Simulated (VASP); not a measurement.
Write the native input for VASP 6.6.1 that does the following.

```
Task                   : single point
Functional             : PBEsol
Potentials or basis    : VASP PAW PBE potentials, release 64 (Y_sv, As, Lu)
Cutoff                 : 520 eV
k mesh                 : 2 × 2 × 2
Occupations            : fermi-dirac, width 0.086 eV
Spin                   : no spin polarisation
Dipole correction      : no
Further INCAR settings : LREAL = Auto; ALGO = Normal; EDIFF = 1e-07; NBANDS = 106
```

The structure of YLuAs2 lies in POSCAR:

```
YLuAs2
1.0
    8.0958600000      0.0000000000      0.0000000000
    0.0000000000      8.0958600000      0.0000000000
    0.0000000000      0.0000000000      5.7189670000
Y As Lu
4 8 4
Direct
   -0.0003394327      0.0001702105     -0.0155412682
   -0.0065476676      0.4942923914      0.0003374735
    0.4940392991      0.0012353227     -0.0046316057
    0.5161954382      0.5049172046      0.0216696477
   -0.0000135872      0.0023209393      0.5046044154
    0.2560939789      0.2570253191      0.0030187270
    0.0086622051      0.5150812885      0.4849737724
    0.2485377712      0.7531140608      0.0186575653
    0.5017182856     -0.0194081913      0.4859057589
    0.7577978127      0.2418021063      0.0039313044
    0.4991913151      0.4963903773      0.5072435284
    0.7381399876      0.7553596530      0.0172994529
    0.2453787491      0.2474997097      0.4930916720
    0.2528299649      0.7645967198      0.4926854797
    0.7412933277      0.2544159608      0.5026792426
    0.7558439746      0.7445209033      0.5080391266
```

One way to write it, as run:

INCAR

```
SYSTEM = YLuAs2
PREC = Accurate ; ENCUT = 520
EDIFF = 1E-7 ; ISMEAR = -1
SIGMA = 0.086 ; LREAL = Auto
LASPH = .True. ; NELM = 80
ALGO = Normal ; ISIF = 2
LWAVE = .False. ; LCHARG = .False.
GGA = PS ; NBANDS = 106
```

KPOINTS

```
regular mesh
0
Gamma
  2 2 2
  0 0 0
```

Potentials or basis: VASP PAW PBE potentials, release 64 (Y_sv, As, Lu).

Command:

```console
$ cat potpaw_PBE.64/Y_sv/POTCAR potpaw_PBE.64/As/POTCAR potpaw_PBE.64/Lu/POTCAR > POTCAR
$ mpirun -np 1 vasp_std > vasp.out
```

Results of the run:

```yaml
Pressure: -0.8 GPa
Largest_force: 1.390 eV/Å
Band_gap_on_the_k_mesh: 0.65 eV
```

Caveat: the k points lie up to 0.55 Å⁻¹ apart; the atoms stand as in a frame of molecular dynamics; semilocal functionals underestimate gaps, and a narrow one can read as zero; the PAW data sets were made with another functional, which shifts forces and pressure a little; spin-orbit coupling is left out, which moves the levels of the heavy elements.

Run time: 9.3 min on 1 thread of Intel(R) Xeon(R) 6975P-C (Granite Rapids), on a shared host, peak memory 0.55 GiB.
